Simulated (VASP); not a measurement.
Here is a VASP 6.6.1 calculation.

File INCAR:

```
SYSTEM = GeCl2
PREC = Accurate
ENCUT = 500
EDIFF = 1E-6
ISMEAR = 0
SIGMA = 0.02
LREAL = .FALSE.
LASPH = .TRUE.
NELM = 120
ALGO = Normal
ISIF = 2
LWAVE = .FALSE.
LCHARG = .FALSE.
GGA = PE
NBANDS = 21
GGA_COMPAT = .FALSE.
```

KPOINTS

```
Automatic mesh
0
G
  6 6 6
  0 0 0
```

File POSCAR:

```
GeCl2
1.0
    0.0000000000      3.3096205066      3.3096205066
    3.3096205066      0.0000000000      3.3096205066
    3.3096205066      3.3096205066      0.0000000000
Ge Cl
1 2
Direct
    0.0000000000      0.0000000000      0.0000000000
    0.2500000000      0.2500000000      0.2500000000
    0.7500000000      0.7500000000      0.7500000000
```

Potentials or basis: VASP PAW PBE potentials, release 64 (Ge_d, Cl).

Command:

```console
$ cat potpaw_PBE.64/Ge_d/POTCAR potpaw_PBE.64/Cl/POTCAR > POTCAR
$ mpirun -np 1 vasp_std > vasp.out
```

Estimate the band gap on the k mesh.

2.68 eV (least direct gap 3.08 eV).

Predict the pressure.

-0.1 GPa.

A k mesh can miss the band edges.

Time and hardware: the PBE single point behind this (3 atoms in its input) took 30 s on one MPI rank of Intel Xeon 8481C. The host was shared with other jobs.
